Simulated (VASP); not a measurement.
Here is a VASP 6.6.1 calculation.

POSCAR

```
WSe2
1.0
    3.2996683534      0.0000000000      0.0000000000
   -1.6498341767      2.8575966181      0.0000000000
    0.0000000000      0.0000000000     13.1485346418
W Se
2 4
Direct
    0.6666666667      0.3333333333      0.7500000000
    0.3333333333      0.6666666667      0.2500000000
    0.3333333333      0.6666666667      0.8766615397
    0.6666666667      0.3333333333      0.3766615397
    0.3333333333      0.6666666667      0.6233384603
    0.6666666667      0.3333333333      0.1233384603
```

The input INCAR.step1:

```
SYSTEM = WSe2
PREC     = Accurate       ! precision mode
ENCUT    = 520            ! plane-wave cutoff, eV
EDIFF    = 1E-5           ! SCF threshold, eV
ISMEAR   = 0              ! smearing method
SIGMA    = 0.01           ! smearing width, eV
LREAL    = .FALSE.        ! projectors in reciprocal space
LASPH    = .TRUE.         ! aspherical terms in the spheres
NELM     = 100            ! most SCF steps
ALGO     = Normal         ! electronic algorithm
ISIF     = 2              ! what is computed and relaxed
LWAVE    = .TRUE.         ! write WAVECAR
NBANDS   = 35             ! bands
GGA      = PE             ! functional
KPAR     = 4
```

Contents of INCAR.step2:

```
SYSTEM = WSe2
PREC     = Accurate       ! precision mode
ENCUT    = 520            ! plane-wave cutoff, eV
EDIFF    = 1E-6           ! SCF threshold, eV
ISMEAR   = 0              ! smearing method
SIGMA    = 0.01           ! smearing width, eV
LREAL    = .FALSE.        ! projectors in reciprocal space
LASPH    = .TRUE.         ! aspherical terms in the spheres
NELM     = 100            ! most SCF steps
ALGO     = Normal         ! electronic algorithm
ISIF     = 2              ! what is computed and relaxed
LWAVE    = .FALSE.        ! write WAVECAR
LCHARG   = .TRUE.         ! write CHGCAR
GGA      = PE             ! functional
LHFCALC  = .TRUE.         ! exact exchange
AEXX     = 1.0            ! exact-exchange fraction
HFSCREEN = 0.1            ! screening, 1/A
PRECFOCK = Fast         
LVHAR    = .TRUE.       
NBANDS   = 35             ! bands
ISTART   = 1            
ALDAC    = 1.0          
AGGAC    = 1.0          
KPAR     = 4
```

KPOINTS

```
Automatic mesh
0
G
  6 6 2
  0 0 0
```

Potentials or basis: VASP PAW PBE potentials, release 64 (W_sv, Se).

Command:

```bash
$ cat potpaw_PBE.64/W_sv/POTCAR potpaw_PBE.64/Se/POTCAR > POTCAR
$ cp INCAR.step1 INCAR
$ mpirun -np 4 vasp_std > vasp.out
$ cp INCAR.step2 INCAR
$ mpirun -np 4 vasp_std > vasp.out
```

(1) Predict the pressure.

(2) What does it give for the largest force?

(3) Estimate the band gap on the k mesh.

## Answers

(1) -15.6 GPa.

(2) 2.070 eV/Å.

(3) 4.33 eV.

Caveat: the cell stands under tension; the PAW data sets were made with another functional, which shifts forces and pressure a little; spin-orbit coupling is left out, which moves the levels of the heavy elements.

The VASP run behind this (6 atoms in its input) took 74 min of wall time on 4 MPI ranks of Intel Xeon Platinum 8259CL (Skylake/Cascade Lake). The host was shared with other jobs, which can slow a run.
